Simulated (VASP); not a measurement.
# InSb (Cmcm) in VASP: single point with PBE

Aim: the single point of InSb with PBE.

Everything below comes from runs of VASP 6.6.1. Logs are shortened: lines on timing, memory, paths and dates and some standing lists are left out, and cuts for length are marked.

### 1 The cell of the first run

It takes space group Cmcm (No. 63, orthorhombic). The conventional cell has a = 5.418 Å, b = 7.723 Å, c = 5.827 Å, α = 90.00°, β = 90.00°, γ = 90.00°. Within 3.8 Å of In (site symmetry m2m) lie 5 Sb at 2.88 to 3.09 Å. Sb (site symmetry m2m) has 5 In at 2.88 to 3.09 Å and 2 Sb at 3.45 Å within 3.8 Å.

### 2 Single point, PBE

INCAR reads:

```
SYSTEM = InSb
ALGO = Normal ; EDIFF = 1E-6
ENCUT = 500 ; GGA = PE
GGA_COMPAT = .FALSE. ; ISIF = 2
ISMEAR = 0 ; LASPH = .TRUE.
LCHARG = .FALSE. ; LREAL = .FALSE.
LWAVE = .FALSE. ; NBANDS = 26
NELM = 120 ; PREC = Accurate
SIGMA = 0.1
```

KPOINTS reads:

```
k-points
0
G
  2 2 1
  0 0 0
```

POSCAR reads:

```
InSb
1.0
    2.7089495147     -3.8614399861      0.0000000000
    2.7089495147      3.8614399861      0.0000000000
    0.0000000000      0.0000000000      5.8271185346
In Sb
2 2
Direct
    0.2454339192      0.7545660808      0.4249983000
    0.7545660808      0.2454339192      0.9249983000
    0.3800250473      0.6199749527      0.9250017000
    0.6199749527      0.3800250473      0.4250017000
```

Potentials or basis: VASP PAW PBE potentials, release 64 (In_d, Sb).

Run with:

```sh
> cat potpaw_PBE.64/In_d/POTCAR potpaw_PBE.64/Sb/POTCAR > POTCAR
> mpirun -np 1 vasp_std > vasp.out
```

OUTCAR:

```text
SYSTEM = InSb
   EDIFF = 1E-6
   ENCUT = 500
   GGA = PE
   ISIF = 2
   ISMEAR = 0
   LASPH = .TRUE.
   LREAL = .FALSE.
   NELM = 120
   PREC = Accurate

 ion  position               nearest neighbor table
   1  0.245  0.755  0.425-   4 2.88   4 2.88   4 2.89   3 3.09   3 3.09   2 3.98   2 3.98   2 3.98
                             2 3.98
   2  0.755  0.245  0.925-   3 2.88   3 2.88   3 2.89   4 3.09   4 3.09   1 3.98   1 3.98   1 3.98
                             1 3.98
   3  0.380  0.620  0.925-   2 2.88   2 2.88   2 2.89   1 3.09   1 3.09   4 3.45   4 3.45
   4  0.620  0.380  0.425-   1 2.88   1 2.88   1 2.89   2 3.09   2 3.09   3 3.45   3 3.45

  LATTYP: Found a base centered orthorhombic cell.
 ALAT       =     5.4178990294
 B/A-ratio  =     1.4254381505
 C/A-ratio  =     1.0755310320

  Lattice vectors:

 A1 = (   2.7089495147,  -3.8614399861,   0.0000000000)
 A2 = (   2.7089495147,   3.8614399861,   0.0000000000)
 A3 = (   0.0000000000,   0.0000000000,   5.8271185346)

Analysis of symmetry for initial positions (statically):
=====================================================================
 Subroutine PRICEL returns:
 Original cell was already a primitive cell.

 Routine SETGRP: Setting up the symmetry group for a
 base centered orthorhombic supercell.

 Subroutine GETGRP returns: Found  8 space group operations
 (whereof  2 operations were pure point group operations)
 out of a pool of  8 trial point group operations.

The static configuration has the point symmetry C_1h.
 The point group associated with its full space group is D_2h.

Analysis of symmetry for dynamics (positions and initial velocities):
=====================================================================
 Subroutine PRICEL returns:
 Original cell was already a primitive cell.

 Routine SETGRP: Setting up the symmetry group for a
 base centered orthorhombic supercell.

 Subroutine GETGRP returns: Found  8 space group operations
 (whereof  2 operations were pure point group operations)
 out of a pool of  8 trial point group operations.

The dynamic configuration has the point symmetry C_1h.
 The point group associated with its full space group is D_2h.

 Subroutine INISYM returns: Found  8 space group operations
 (whereof  2 operations are pure point group operations),
 and found     1 'primitive' translations

----------------------------------------------------------------------------------------

                                     Primitive cell

  volume of cell :     121.9085

  direct lattice vectors                    reciprocal lattice vectors
     2.708949515 -3.861439986  0.000000000     0.184573392 -0.129485374  0.000000000
     2.708949515  3.861439986  0.000000000     0.184573392  0.129485374  0.000000000
     0.000000000  0.000000000  5.827118535     0.000000000  0.000000000  0.171611405

  length of vectors
     4.716897947  4.716897947  5.827118535     0.225463520  0.225463520  0.171611405

  position of ions in fractional coordinates (direct lattice)
     0.245433919  0.754566081  0.424998300
     0.754566081  0.245433919  0.924998300
     0.380025047  0.619974953  0.925001700
     0.619974953  0.380025047  0.425001700

  ion indices of the primitive-cell ions
   primitive index   ion index
                 1           1
                 2           2
                 3           3
                 4           4

----------------------------------------------------------------------------------------

 KPOINTS: k-points

Automatic generation of k-mesh.
 Grid dimensions read from file:
 generate k-points for:    2    2    1

 Generating k-lattice:

  Cartesian coordinates                     Fractional coordinates (reciprocal lattice)
     0.092286696 -0.064742687  0.000000000     0.500000000  0.000000000  0.000000000
     0.092286696  0.064742687  0.000000000     0.000000000  0.500000000  0.000000000
     0.000000000  0.000000000  0.171611405     0.000000000  0.000000000  1.000000000

  Length of vectors
     0.112731760  0.112731760  0.171611405

  Shift w.r.t. Gamma in fractional coordinates (k-lattice)
     0.000000000  0.000000000  0.000000000

 Subroutine IBZKPT returns following result:
 ===========================================

 Found      3 irreducible k-points:

 Following reciprocal coordinates:
            Coordinates               Weight
  0.000000  0.000000  0.000000      1.000000
  0.500000  0.000000  0.000000      2.000000
  0.500000  0.500000  0.000000      1.000000
   k-points           NKPTS =      3   k-points in BZ     NKDIM =      3   number of bands    NBANDS=     26
   number of dos      NEDOS =    301   number of ions     NIONS =      4
   total plane-waves  NPLWV =  54432
   dimension x,y,z NGX =    36 NGY =   36 NGZ =   42
   dimension x,y,z NGXF=    72 NGYF=   72 NGZF=   84
   ions per type =               2   2
   NGX,Y,Z   is equivalent  to a cutoff of  12.69, 12.69, 11.98 a.u.
   NGXF,Y,Z  is equivalent  to a cutoff of  25.38, 25.38, 23.96 a.u.
 SYSTEM =  InSb
   PREC   = accura    normal or accurate (medium, high low for compatibility)
   ISTART =      0    job   : 0-new  1-cont  2-samecut
   ICHARG =      2    charge: 1-file 2-atom 10-const
   ISPIN  =      1    spin polarized calculation?
   LNONCOLLINEAR =      F non collinear calculations
   LSORBIT =      F    spin-orbit coupling
   LASPH  =      T    aspherical Exc in radial PAW
   ENCUT  =  500.0 eV  36.75 Ry    6.06 a.u.   8.60  8.60 10.62*2*pi/ulx,y,z
   NELM   =    120;   NELMIN=  2; NELMDL= -5     # of ELM steps
   EDIFF  = 0.1E-05   stopping-criterion for ELM
   LREAL  =      F    real-space projection
   EDIFFG = 0.1E-04   stopping-criterion for IOM
   NSW    =      0    number of steps for IOM
   IBRION =     -1    ionic relax: 0-MD 1-quasi-New 2-CG
   NFREE  =      0    steps in history (QN), initial steepest desc. (CG)
   ISIF   =      2    stress and relaxation
   ISYM   =      2    0-nonsym 1-usesym 2-fastsym
   POTIM  = 0.5000    time-step for ionic-motion
   TEBEG  =    0.0;   TEEND  =   0.0 temperature during run
   PSTRESS=    0.0 pullay stress
   NELECT =      36.0000    total number of electrons
   NUPDOWN=      -1.0000    fix difference up-down
   EMIN   =  10.00;   EMAX   =-10.00  energy-range for DOS
   EFERMI =   0.00;   METHOD = LEGACY
   ISMEAR =     0;   SIGMA  =   0.10  broadening in eV -4-tet -1-fermi 0-gaus
   EFERMI_NEDOS =   21; number of points for ismear=-14 and -15
   IALGO  =     38    algorithm
   IMIX   =      4    mixing-type and parameters
     AMIX     =   0.40;   BMIX     =  1.00
     AMIX_MAG =   1.60;   BMIX_MAG =  1.00
  volume/ion in A,a.u.               =      30.48       205.67
  Fermi-wavevector in a.u.,A,eV,Ry     =   1.090179  2.060139 16.170379  1.188489
  Thomas-Fermi vector in A             =   2.226398
   LORBIT       =      0    0 simple, 1 ext, 2 COOP (PROOUT), +10 PAW based schemes
   GGA     = PE    functional components
   LHFCALC =     F    Hartree Fock is set to
   AEXX    =    0.0000 exact exchange contribution
   IVDW    =     0    specifies the selected vdW correction
   LEPSILON=     F    determine dielectric tensor
   LRPA    =     F    only Hartree local field effects (RPA)
 non-spin polarized calculation
 Gauss-broadening in eV      SIGMA  =   0.10
  energy-cutoff  :      500.00
  volume of cell :      121.91
 maximum number of plane-waves:      3123
 NGX is ok and might be reduce to    36
   NGX = 17   NGY = 17   NGZ = 21

 number of electron      36.0000001 magnetization

 Free energy of the ion-electron system (eV)
  ---------------------------------------------------
  ext. energy  EPLUGINS =         0.00000000
  ---------------------------------------------------
  free energy    TOTEN  =       -14.75899763 eV

  energy without entropy =      -14.75899763  energy(sigma->0) =      -14.75899763

 E-fermi :   5.4254     XC(G=0):  -9.3481

 val. band max:        4.9228613572   @ k =   0.5000   0.0000   0.0000
 cond. band min:       6.1899992554   @ k =   0.0000   0.0000   0.0000
 fundamental gap:      1.2671378983
 Fermi energy:         5.4253630904

 k-point     1 :       0.0000    0.0000    0.0000
  band No.  band energies     occupation
      1      -8.3936      2.00000
      2      -8.3640      2.00000
      3      -8.3335      2.00000
      4      -8.3026      2.00000
      5      -8.3018      2.00000
      6      -8.2629      2.00000
      7      -8.2404      2.00000
      8      -8.2342      2.00000
      9      -8.2339      2.00000
     10      -8.1490      2.00000
     11      -5.0267      2.00000
     12      -2.0075      2.00000
     13       1.7819      2.00000
     14       2.7756      2.00000
     15       3.7354      2.00000
     16       3.8959      2.00000
     17       4.8285      2.00000
     18       6.1900      0.00000
     19       6.9663      0.00000
     20       7.1025      0.00000
     21       8.8771      0.00000
     22       9.4133      0.00000
     23       9.4868      0.00000
     24      10.4702      0.00000
     25      10.6684      0.00000
     26      12.1569      0.00000

 k-point     2 :       0.5000    0.0000    0.0000
  band No.  band energies     occupation
      1      -8.3686      2.00000
      2      -8.3526      2.00000
      3      -8.3222      2.00000
      4      -8.3025      2.00000
      5      -8.2637      2.00000
      6      -8.2613      2.00000
      7      -8.2485      2.00000
      8      -8.2367      2.00000
      9      -8.2111      2.00000
     10      -8.2091      2.00000
     11      -4.1107      2.00000
     12      -2.3383      2.00000
     13       0.1693      2.00000
     14       1.8543      2.00000
     15       2.8156      2.00000
     16       3.9069      2.00000
     17       4.6581      2.00000
     18       4.9229      2.00000
     19       7.6169      0.00000
     20       8.5041      0.00000
     21       9.6094      0.00000
     22      10.1936      0.00000
     23      10.3179      0.00000
     24      10.3369      0.00000
     25      12.5205      0.00000
     26      12.6740      0.00000

 k-point     3 :       0.5000    0.5000    0.0000
  band No.  band energies     occupation
      1      -8.4529      2.00000
      2      -8.4073      2.00000
      3      -8.2981      2.00000
      4      -8.2787      2.00000
      5      -8.2717      2.00000
      6      -8.2674      2.00000
      7      -8.2593      2.00000
      8      -8.2249      2.00000
      9      -8.2189      2.00000
     10      -8.1494      2.00000
     11      -3.2330      2.00000
     12      -2.9712      2.00000
     13       1.4679      2.00000
     14       2.0649      2.00000
     15       2.2001      2.00000
     16       3.7669      2.00000
     17       3.8802      2.00000
     18       3.9262      2.00000
     19       4.7076      2.00000
     20       7.2144      0.00000
     21       9.4741      0.00000
     22      10.4716      0.00000
     23      11.9107      0.00000
     24      12.7457      0.00000
     25      13.5483      0.00000
     26      14.0260      0.00000

------------------------ aborting loop because EDIFF is reached ----------------------------------------

  FORCE on cell =-STRESS in cart. coord.  units (eV):
  Direction    XX          YY          ZZ          XY          YZ          ZX
  --------------------------------------------------------------------------------------
  -------------------------------------------------------------------------------------
  Total       -0.0354986     -0.0463462     -0.0138373      0.0000000     -0.0000000      0.0000000
  in kB       -0.4665394     -0.6091033     -0.1818561      0.0000000     -0.0000000      0.0000000
  external PRESSURE =      -0.4191663 kB  Pullay stress =       0.0000000 kB

 VOLUME and BASIS-vectors are now :
 -----------------------------------------------------------------------------
  energy-cutoff  :      500.00
  volume of cell :      121.91
      direct lattice vectors                 reciprocal lattice vectors
     2.708949515 -3.861439986  0.000000000     0.184573392 -0.129485374  0.000000000
     2.708949515  3.861439986  0.000000000     0.184573392  0.129485374  0.000000000
     0.000000000  0.000000000  5.827118535     0.000000000  0.000000000  0.171611405

 POSITION                                       TOTAL-FORCE (eV/Angst)
 -----------------------------------------------------------------------------------
      2.70895      1.96598      2.47652         0.000000     -0.005368      0.000000
      2.70895     -1.96598      5.39007         0.000000      0.005368      0.000000
      2.70895      0.92655      5.39009         0.000000     -0.004507      0.000000
      2.70895     -0.92655      2.47654         0.000000      0.004507      0.000000
 -----------------------------------------------------------------------------------
    total drift:                               -0.000000     -0.000000     -0.004492

  FREE ENERGIE OF THE ION-ELECTRON SYSTEM (eV)
  ---------------------------------------------------
  free  energy   TOTEN  =       -14.7589976333 eV

  energy  without entropy=      -14.7589976333  energy(sigma->0) =      -14.75899763
```

Run time: 17 s. Hardware: 1 thread of Intel Xeon 8259CL, shared host; peak memory 0.22 GiB.

Results:

```
Free energy            : -14.7590 eV
Pressure               : 0.0 GPa
Largest force          : 0.005 eV/Å
Band gap on the k mesh : zero (band 18 reaches 6.19 eV, above the bottom of band 19 at 4.71 eV)
```

Forces in eV/Å, atoms in the order of the input:
```
In   0.000 -0.005  0.000
In   0.000  0.005  0.000
Sb   0.000 -0.005  0.000
Sb   0.000  0.005  0.000
```

Caveat: the k points lie up to 1.08 Å⁻¹ apart; spin-orbit coupling is left out, which moves the levels of the heavy elements.
